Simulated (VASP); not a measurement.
Crystal: Al6W.

```
CELL_PARAMETERS angstrom
-0.04159 -0.02897 3.75635
5.51674 0.05526 -0.06227
0.05526 5.54342 -0.04338
ATOMIC_POSITIONS crystal
Al 0.07378 0.77304 0.72046
Al 0.00533 0.24900 0.21401
Al 0.92736 0.22109 0.78959
Al 0.96266 0.76519 0.25986
Al 0.50378 0.47809 0.99641
Al 0.53336 0.01247 0.49787
W 0.49373 0.50113 0.52179
```

- Program: VASP 6.6.1
- Task: relaxation of cell and atoms
- Functional: PBE
- Potentials or basis: VASP PAW PBE potentials, release 64 (Al, W_sv)
- Cutoff: 500 eV
- k mesh: 6 × 4 × 4
- Occupations: gaussian, width 0.2 eV
- Spin: no spin polarisation

At the start: pressure 8.8 GPa; volume 16.41 Å³/atom.

Where does the relaxation end?

Over 18 steps the energy falls by 231.5 meV/atom and the volume is 16.97 Å³/atom (+3.4 %); space group P1 (No. 1, to 0.1 Å) before, P4/mmm (No. 123, to 0.1 Å).

Step by step:
```tsv
step	energy change (eV)	largest force (eV/Å)	pressure (GPa)	volume (Å³)
1	0.0000	3.0441	8.84	114.84
2	-0.8760	1.0947	-7.63	130.53
3	-0.9289	1.2751	-5.13	127.02
4	-1.3756	0.8645	-1.30	121.00
5	-1.4618	0.7466	2.10	117.24
6	-1.5701	0.4585	0.08	118.95
7	-1.5744	0.4285	-0.33	119.36
8	-1.6057	0.2311	-0.02	118.86
9	-1.6106	0.2164	0.21	118.58
10	-1.6166	0.0998	-0.18	118.96
11	-1.6172	0.0840	-0.33	119.12
12	-1.6187	0.0693	0.31	118.46
13	-1.6188	0.0652	0.22	118.55
14	-1.6199	0.0423	0.03	118.76
15	-1.6200	0.0441	-0.05	118.84
16	-1.6204	0.0363	-0.01	118.79
17	-1.6205	0.0342	0.01	118.77
18	-1.6207	0.0161	-0.01	118.78
```

Final structure:
```cif
data_structure
_symmetry_space_group_name_H-M 'P 1'
_symmetry_Int_Tables_number 1
_cell_length_a 3.7633
_cell_length_b 5.6176
_cell_length_c 5.6188
_cell_angle_alpha 89.936
_cell_angle_beta 89.999
_cell_angle_gamma 89.991
_cell_volume 118.78
loop_
_atom_site_label
_atom_site_type_symbol
_atom_site_fract_x
_atom_site_fract_y
_atom_site_fract_z
_atom_site_occupancy
Al1 Al 0.00022 0.75707 0.75741 1
Al2 Al 0.00001 0.24246 0.24244 1
Al3 Al 0.99993 0.24171 0.75823 1
Al4 Al 0.99986 0.75860 0.24161 1
Al5 Al 0.49992 0.50002 0.00001 1
Al6 Al 0.50001 0.00003 0.50047 1
W1 W 0.50005 0.50011 0.49983 1
```

Cost: the PBE cell relaxation behind this (7 atoms in its input) took 32 min on one MPI rank of Intel Xeon 8259CL. Command: `mpirun -np 1 vasp_std > vasp.out`. The host was shared with other jobs.
